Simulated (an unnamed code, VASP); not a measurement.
# One calculation of ScB2Sb3, two programs

```xyz
6
Lattice="3.2657 -4.9800 0.0000 3.2657 4.9800 0.0000 0.0000 0.0000 3.2507" Properties=species:S:1:pos:R:3 pbc="T T T"
Sc    3.2657    0.0000    0.0000
B     3.2657    2.8323    0.0000
B     3.2657   -2.8323    0.0000
Sb    0.0000    0.0000    0.0000
Sb    1.6329   -2.4900    1.6253
Sb    1.6329    2.4900    1.6253
```

Change from the starting cell: species swapped into the NaH2Pd3 type (Cmmm, No. 65).

Alike in both runs: task relaxation of cell and atoms; functional PBE; k mesh 4 × 4 × 6; occupations gaussian, width 0.1 eV; no spin polarisation.

```csv
,VASP,unnamed code
version,VASP 6.6.1,unnamed code
potentials or method,"VASP PAW PBE potentials, release 64 (Sc_sv, B, Sb)","scalar-relativistic, plane waves, PAW"
plane-wave cutoff (eV),600,420
valence electrons in the cell,32,62
```

```tsv
	VASP	unnamed code	unnamed code less VASP
gap on the k mesh at the Fermi level, each at its own relaxed structure (eV)	none	none	-
relaxed volume (Å³/atom)	19.55	19.53	-0.024
relaxed length of the cell vector where the two differ most in proportion (Å)	6.000	5.991	-0.0087
```

A gap of «none» marks a metal or a gap that the smearing closes. VASP's potentials hold 32 valence electrons a cell and the unnamed code's 62, so a difference there can come from the potentials and not from the codes.

Spin-orbit coupling is off throughout.

Time and hardware:

|  | VASP | unnamed code |
| --- | --- | --- |
| wall time | not given | 52 s |
| run on | 1 core | 1 thread |
| processor | virtual AMD Turin | Intel Xeon at 2.7 GHz |
| launch command | `mpirun -np 1 vasp_std > vasp.out` | `dft run input.yaml --threads 1 --pin off --max-ram 2560MiB --backend cpu --events-out ev --progress --plain --runs-dir out` |

Each run was timed once on a host shared with other jobs, which can slow it. The unnamed code's time covers its whole relaxation, of 8 steps. The unnamed code was a development build. These times show the scale of the cost.
